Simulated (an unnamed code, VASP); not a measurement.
One calculation of TlPd, two programs

```
Pd Tl
1.0
     0.00000    2.85268    2.85268
     2.85268    0.00000    2.85268
     2.85268    2.85268    0.00000
Pd Tl
1 1
Direct
  0.00000 0.00000 0.00000
  0.50000 0.50000 0.50000
```

Alike in both runs: task single point; functional r2SCAN; k mesh 8 × 8 × 8; no spin polarisation.

|  | VASP | unnamed code |
| --- | --- | --- |
| version | VASP 6.6.1 | unnamed code |
| potentials or method | VASP PAW PBE potentials, release 64 (Pd, Tl_d) | PAW plane waves |
| plane-wave cutoff (eV) | 550 | 500 |
| occupations | methfessel-paxton of order 1, width 0.0537 eV | cold, width 0.0537 eV |
| valence electrons in the cell | 23 | 31 |

```tsv
	VASP	unnamed code	unnamed code less VASP
pressure (GPa)	-5.6	-5.7	-0.17
```

VASP's potentials were made for PBE, not for r2SCAN. VASP's potentials hold 23 valence electrons a cell and the unnamed code's 31, so a difference there can come from the potentials and not from the codes.

Neither program's run includes spin-orbit coupling.

Cost of the runs:

|  | VASP | unnamed code |
| --- | --- | --- |
| wall time | not given | 16 s |
| run on | 1 core | 1 thread |
| processor | Intel Xeon 8481C | Arm Neoverse V2 |
| launch command | `mpirun -np 1 vasp_std > vasp.out` | `dft run input.yaml --threads 1 --pin off --max-ram 2560MiB --backend cpu --events-out ev --progress --plain --runs-dir out` |

Each time is that of a single run on a host shared with other jobs, which can slow it. A time includes anything else that the run computed. The unnamed code was a development build.
